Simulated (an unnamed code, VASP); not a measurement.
## One calculation of Br, two programs

```
Br
1.0
     9.00000    0.00000    0.00000
     0.00000   10.50000    0.00000
     0.00000    0.00000   11.40000
Br
2
Direct
  0.50000 0.55963 0.58961
  0.50000 0.44037 0.41039
```

Alike in both runs: task relaxation of the atoms; functional PBE; dispersion D3(BJ); k mesh 1 × 1 × 1; occupations gaussian, width 0.01 eV; no spin polarisation.

|  | VASP | unnamed code |
| --- | --- | --- |
| version | VASP 6.6.1 | unnamed code |
| potentials or method | VASP PAW PBE potentials, release 64 (Br) | scalar-relativistic, plane waves, PAW |
| plane-wave cutoff (eV) | 520 | 420 |
| valence electrons in the cell | 14 | 14 |

```tsv
	VASP	unnamed code	unnamed code less VASP
gap on the k mesh at the Fermi level, each at its own relaxed structure (eV)	2.21	2.21	+0.002
```

Cost of the runs:

- unnamed code: 5.5 s of wall time on 2 threads of an Arm Neoverse V1, started by `dft run input.yaml --threads 2 --pin off --max-ram 5120MiB --backend cpu --events-out ev --progress --plain --runs-dir out`.

Each time is that of a single run on a shared host, so it is rough. The unnamed code's time covers its whole relaxation, of 4 steps. The unnamed code was a development build.
